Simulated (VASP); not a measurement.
Set up this calculation in VASP 6.6.1, as the native input.

```yaml
Task: relaxation of cell and atoms
Functional: PBE
Potentials_or_basis: VASP PAW PBE potentials, release 64 (Mg)
Cutoff: 600 eV
k_mesh: 9 × 9 × 12
Occupations: fermi-dirac, width 0.1 eV
Spin: no spin polarisation
Target_pressure: 50 GPa
Dipole_correction: no
Further_INCAR_settings: ALGO = Normal; EDIFF = 1e-06; IBRION = 2; EDIFFG = -0.005; NSW = 60; ISIF = 3
```

The structure of Mg lies in POSCAR:

```
Mg
1.0
    4.2479745796      0.0000000000      0.0000000000
   -2.1239872898      3.6788539005      0.0000000000
    0.0000000000      0.0000000000      2.6337442393
Mg
3
Direct
    0.0000000000      0.0000000000      0.0000000000
    0.3333333333      0.6666666667      0.5000000000
    0.6666666667      0.3333333333      0.5000000000
```

This isn't the form of Mg at room conditions, which is hcp.

The input as run:

INCAR

```
ALGO = Normal
EDIFF = 1E-6
EDIFFG = -0.005
ENCUT = 600
GGA = PE
IBRION = 2
ISIF = 3
ISMEAR = -1
LASPH = True
LCHARG = False
LREAL = False
LWAVE = False
NELM = 60
NSW = 60
PREC = Accurate
PSTRESS = 500.0
SIGMA = 0.1
```

KPOINTS

```
k-points
0
Gamma
  9 9 12
```

Potentials or basis: VASP PAW PBE potentials, release 64 (Mg).

The run is started by

```sh
$ cat potpaw_PBE.64/Mg/POTCAR > POTCAR
$ mpirun -np 1 vasp_std > vasp.out
```

It gave:

| Quantity | Value |
| --- | --- |
| Relaxed volume | 13.78 Å³/atom |
| Relaxed cell | a = 4.300 Å, b = 4.300 Å, c = 2.582 Å, α = 90.00°, β = 90.00°, γ = 120.00° |
| Space group after relaxing (to 0.1 Å) | P6/mmm (No. 191) |
| Energy change on relaxing (the run minimises the enthalpy) | -28.2 meV/atom |
| Ionic steps | 5 |
| Pressure after relaxing | 50.0 GPa |
| Band gap on the k mesh | zero (bands 3 and 4 overlap by 5.06 eV) |

Caveat: the cell is relaxed towards a set pressure, so the run minimises the enthalpy, not the energy.

Run time: 32 s on 1 thread of AMD EPYC 9R45 96-Core Processor (Zen 5), on a shared host, peak memory 0.16 GiB.
